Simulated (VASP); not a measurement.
A run of VASP 6.6.1 is set up as follows.

The input INCAR:

```
PREC = Accurate
ENCUT = 600
EDIFF = 1E-6
ISMEAR = 0
SIGMA = 0.01
LREAL = False
LASPH = True
NELM = 120
ALGO = Normal
ISIF = 2
LWAVE = False
LCHARG = False
GGA = PS
NBANDS = 16
GGA_COMPAT = False
```

File KPOINTS:

```
Automatic mesh
0
Gamma
  6 6 2
```

File POSCAR:

```
MgO
1.0
    3.2882172536      0.0000000000      0.0000000000
   -1.6441086268      2.8476796748      0.0000000000
    0.0000000000      0.0000000000      5.0343661375
Mg O
2 2
Direct
    0.3333333333      0.6666666667     -0.0098385294
    0.6666666667      0.3333333333      0.4901614706
    0.3333333333      0.6666666667      0.3848385294
    0.6666666667      0.3333333333      0.8848385294
```

Potentials or basis: VASP PAW PBE potentials, release 64 (Mg, O).

Run with:

```sh
$ cat potpaw_PBE.64/Mg/POTCAR potpaw_PBE.64/O/POTCAR > POTCAR
$ mpirun -np 1 vasp_std > vasp.out
```

(1) Estimate the band gap on the k mesh.

(2) Predict the largest force.

(3) What does it give for the pressure?

## Answers

(1) 3.42 eV.

(2) 0.011 eV/Å.

(3) 0.4 GPa.

Caveat: the k points lie up to 0.62 Å⁻¹ apart; the PAW data sets were made with another functional, which shifts forces and pressure a little.

Cost: the PBEsol single point behind this (4 atoms in its input) took 26 s (wall time) on one MPI rank of Intel Xeon 8259CL. The host was shared with other jobs, which can slow a run.
